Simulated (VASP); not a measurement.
Input of a VASP 6.6.1 run:

Contents of INCAR:

```
PREC = Accurate
ENCUT = 500
EDIFF = 1E-6
ISMEAR = 0
SIGMA = 0.2
LREAL = F
LASPH = T
NELM = 200
ALGO = Normal
ISIF = 2
LWAVE = F
LCHARG = F
GGA = PE
NBANDS = 45
GGA_COMPAT = F
LMAXMIX = 6
```

KPOINTS

```
regular mesh
0
Gamma
  3 3 4
```

POSCAR

```
NdZrS2
1.0
    6.8952810162      0.0000000000      0.0000000000
    0.0000000000      6.8952810162      0.0000000000
    0.0000000000      0.0000000000      3.4707535416
Nd Zr S
2 2 4
Direct
    0.0000000000      0.0000000000      0.0000000000
    0.5000000000      0.5000000000      0.0000000000
    0.0000000000      0.5000000000      0.1865236074
    0.5000000000      0.0000000000      0.8134763926
    0.2840226554      0.2159773446      0.3623995313
    0.2159773446      0.7159773446      0.6376004687
    0.7159773446      0.7840226554      0.3623995313
    0.7840226554      0.2840226554      0.6376004687
```

Potentials or basis: VASP PAW PBE potentials, release 64 (Nd_3, Zr_sv, S), 4f in core.

Run with:

```sh
$ cat potpaw_PBE.64/Nd_3/POTCAR potpaw_PBE.64/Zr_sv/POTCAR potpaw_PBE.64/S/POTCAR > POTCAR
$ mpirun -np 1 vasp_std > vasp.out
```

What does it give for the largest force?

0.045 eV/Å.

What does it give for the band gap on the k mesh?

Zero (bands 35 and 36 overlap by 0.94 eV).

Predict the pressure.

0.1 GPa.

Stress tensor (GPa, compression positive):
```
 0.16  0.00  0.00
 0.00  0.16  0.00
 0.00  0.00 -0.10
```

Caveat: the k points lie up to 0.45 Å⁻¹ apart, too coarse for converged energies and pressures of a metal; spin-orbit coupling is left out, which moves the levels of the heavy elements; the 4f electrons are frozen in the core, so they carry no moment and show no levels; the run has no spin polarisation. Spin polarisation is off, so any magnetic state and its effect on volume and gap are missing.

Timing: the PBE single point behind this (8 atoms in its input) took 48 s of wall time on one MPI rank of AMD EPYC 9R45 (Zen 5). The host was shared with other jobs, which can slow a run.
